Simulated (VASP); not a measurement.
Write the native input for VASP 6.6.1 that does the following.

- Task: single point
- Functional: PBE
- Potentials or basis: VASP PAW PBE potentials, release 64 (Zr_sv, Pd, Se)
- Cutoff: 500 eV
- k mesh: 2 × 2 × 2
- Occupations: gaussian, width 0.15 eV
- Spin: no spin polarisation
- Dipole correction: no
- Further INCAR settings: ALGO = Normal; EDIFF = 1e-06; NBANDS = 45

The structure of Zr3PdSe4 lies in POSCAR:

```
Zr3PdSe4
1.0
    5.8607186369      0.0000000000      0.0000000000
    0.0000000000      5.8607186369      0.0000000000
    0.0000000000      0.0000000000      5.8607186369
Zr Pd Se
3 1 4
Direct
    0.0000000000      0.0000000000      0.5000000000
    0.0000000000      0.5000000000      0.0000000000
    0.5000000000      0.0000000000      0.0000000000
    0.0000000000      0.0000000000      0.0000000000
    0.2768614382      0.2768614382      0.2768614382
    0.2768614382      0.7231385618      0.7231385618
    0.7231385618      0.2768614382      0.7231385618
    0.7231385618      0.7231385618      0.2768614382
```

The cell was generated, and may not be a known phase.

These files were run (other wordings do the same):

INCAR

```
SYSTEM = Zr3PdSe4
  PREC = Accurate
  ENCUT = 500
  EDIFF = 1E-6
  ISMEAR = 0
  SIGMA = 0.15
  LREAL = .FALSE.
  LASPH = .TRUE.
  NELM = 120
  ALGO = Normal
  ISIF = 2
  LWAVE = .FALSE.
  LCHARG = .FALSE.
  GGA = PE
  NBANDS = 45
  GGA_COMPAT = .FALSE.
```

KPOINTS

```
regular mesh
0
G
  2 2 2
  0 0 0
```

Potentials or basis: VASP PAW PBE potentials, release 64 (Zr_sv, Pd, Se).

Launch:

```sh
$ cat potpaw_PBE.64/Zr_sv/POTCAR potpaw_PBE.64/Pd/POTCAR potpaw_PBE.64/Se/POTCAR > POTCAR
$ mpirun -np 1 vasp_std > vasp.out
```

It gave:

```json
{
  "Pressure": "-0.1 GPa",
  "Largest force": "0.040 eV/Å",
  "Band gap on the k mesh": "zero (bands 35 and 36 overlap by 0.87 eV)"
}
```

Caveat: the k points lie up to 0.54 Å⁻¹ apart, too coarse for converged energies and pressures of a metal.

It took 100 s on 1 thread of Intel(R) Xeon(R) Processor (Emerald Rapids), with other jobs on the host, peak memory 0.32 GiB.
